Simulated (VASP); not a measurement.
A run of VASP 6.6.1 is set up as follows.

Contents of INCAR:

```
  PREC = Accurate
  ENCUT = 520
  EDIFF = 1E-6
  ISMEAR = 0
  SIGMA = 0.02
  LREAL = False
  LASPH = True
  NELM = 120
  ALGO = Normal
  ISIF = 2
  LWAVE = False
  LCHARG = False
  LDIPOL = True
  IDIPOL = 3
  DIPOL = 0.5 0.5 0.500
  GGA = PE
  IVDW = 12
  NBANDS = 26
  GGA_COMPAT = False
  NELMDL = -8
```

Contents of KPOINTS:

```
regular mesh
0
Gamma
  12 12 1
```

The input POSCAR:

```
ZnO
1.0
    3.2709157663      0.0000000000      0.0000000000
   -1.6354578832      2.8326961472      0.0000000000
    0.0000000000      0.0000000000     32.6000000000
Zn O
2 2
Direct
    0.3333333334      0.6666666667      0.4516856719
    0.1666666666      0.3333333333      0.5483143281
    0.6656884800      0.3313769601      0.4505084702
    0.8343115200      0.6686230399      0.5494915298
```

Potentials or basis: VASP PAW PBE potentials, release 64 (Zn, O).

Command:

```console
$ cat potpaw_PBE.64/Zn/POTCAR potpaw_PBE.64/O/POTCAR > POTCAR
$ mpirun -np 1 vasp_std > vasp.out
```

(1) What does it give for the largest force?

(2) What does it give for the band gap on the k mesh?

(3) Estimate the dispersion energy per atom.

## Answers

(1) 0.040 eV/Å.

(2) 1.17 eV.

(3) -0.126 eV.

Cost: the PBE+D3(BJ) single point behind this (4 atoms in its input) took 12 min (wall time) on one MPI rank of virtual AMD Turin. The host was shared with other jobs, which can slow a run.
